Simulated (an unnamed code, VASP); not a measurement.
This is a calculation of Cu for VASP 6.6.1.

The input INCAR:

```
PREC = Accurate ; ENCUT = 600
EDIFF = 1E-7 ; ISMEAR = -1
SIGMA = 0.05 ; LREAL = False
LASPH = True ; NELM = 120
ALGO = Normal ; ISIF = 3
LWAVE = False ; LCHARG = False
GGA = PE ; ALDAC = 0.0
AGGAC = 0.0 ; IBRION = 2
NSW = 60 ; EDIFFG = -0.01
GGA_COMPAT = False ; NELMIN = 4
```

KPOINTS

```
regular mesh
0
Gamma
  13 13 13
```

POSCAR

```
Cu
1.0
    0.0000000000      1.8075000000      1.8075000000
    1.8075000000      0.0000000000      1.8075000000
    1.8075000000      1.8075000000      0.0000000000
Cu
1
Direct
    0.0000000000      0.0000000000      0.0000000000
```

Potentials or basis: VASP PAW PBE potentials, release 64 (Cu).

Run with:

```bash
$ cat potpaw_PBE.64/Cu/POTCAR > POTCAR
$ mpirun -np 1 vasp_std > vasp.out
```

Question: Translate it to the unnamed code. Potentials there: unnamed-code PAW.

Answer: As run (the cutoff follows the program's own potentials):

The input input.yaml:

```yaml
crystal:
  lattice:
    - [0.0, 1.8075, 1.8075]
    - [1.8075, 0.0, 1.8075]
    - [1.8075, 1.8075, 0.0]
  atoms:
    - { symbol: Cu, position: [0.0, 0.0, 0.0] }
hamiltonian:
  xc: { exchange: pbe, correlation: none }
  pseudopotentials: { kind: paw }
kpoints:
  mp_grid: { grid: [13, 13, 13] }
scf:
  occupations: { method: fermi_dirac, width: 0.05 }
output:
  forces: true
  stress: true
relax:
  f_tol: 0.01
  max_steps: 40
  cell: { stress_tol: 0.05 }
```

Potentials or basis: unnamed-code PAW.

The run is started by

```sh
$ dft run input.yaml --threads 2 --pin off --max-ram 5120MiB --backend cpu --events-out ev --progress --plain --runs-dir out
```

Both were run:

|  | VASP | unnamed code | unnamed code less VASP |
| --- | --- | --- | --- |
| relaxed volume (Å³/atom) | 14.28 | 14.20 | -0.073 |
| relaxed cell length with the largest relative difference (Å) | 2.723 | 2.718 | -0.0046 |

VASP's potentials were made for PBE, not for PBE exchange alone. VASP's potentials hold 11 valence electrons a cell and the unnamed code's 19, so a difference there can come from the potentials and not from the codes.

Noted on VASP's run: the volume moved by over 15 %. Noted on the unnamed code's run: the volume moved by over 15 %; the plane-wave basis is chosen anew once the cell has moved, so the energies of steps on either side of that aren't comparable.

Cost of the runs:

- unnamed code: 5.4 s of wall time on 2 threads of an Arm Neoverse V1, started by `dft run input.yaml --threads 2 --pin off --max-ram 5120MiB --backend cpu --events-out ev --progress --plain --runs-dir out`.

Each time is that of a single run on a host shared with other jobs, which can slow it. The unnamed code's time covers its whole relaxation, of 9 steps. The unnamed code was a development build. These times show the scale of the cost.
